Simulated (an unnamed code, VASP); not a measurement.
# Se in VASP and in the unnamed code

```
CELL_PARAMETERS angstrom
3.55651 0.00000 0.00000
0.00000 3.55651 0.00000
0.00000 0.00000 4.49546
ATOMIC_POSITIONS crystal
Se 0.00000 0.50000 0.91066
Se 0.50000 0.00000 0.08934
```

Alike in both runs: task relaxation of cell and atoms; functional PBE; k mesh 6 × 6 × 4; occupations gaussian, width 0.1 eV; no spin polarisation.

|  | VASP | unnamed code |
| --- | --- | --- |
| version | VASP 6.6.1 | unnamed code |
| potentials or method | VASP PAW PBE potentials, release 64 (Se) | scalar-relativistic, plane waves, PAW |
| plane-wave cutoff (eV) | 600 | 420 |
| valence electrons in the cell | 12 | 32 |

```csv
,VASP,unnamed code,unnamed code less VASP
"gap on the k mesh at the Fermi level, each at its own relaxed structure (eV)",0.45,0.48,+0.037
relaxed volume (Å³/atom),30.84,30.73,-0.118
relaxed length of the cell vector where the two differ most in proportion (Å),3.597,3.590,-0.0064
```

VASP's potentials hold 12 valence electrons a cell and the unnamed code's 32, so a difference there can come from the potentials and not from the codes.

Time and hardware:

|  | VASP | unnamed code |
| --- | --- | --- |
| wall time | not given | 33 s |
| run on | 1 core | 1 thread |
| processor | Intel Xeon 6975P-C (Granite Rapids) | Intel Xeon at 2.5 GHz (Skylake/Cascade Lake) |
| launch command | `mpirun -np 1 vasp_std > vasp.out` | `dft run input.yaml --threads 1 --pin off --max-ram 2560MiB --backend cpu --events-out ev --progress --plain --runs-dir out` |

Each run was timed once on a shared host, so it is rough. The unnamed code's time covers its whole relaxation, of 8 steps. The unnamed code was a development build.
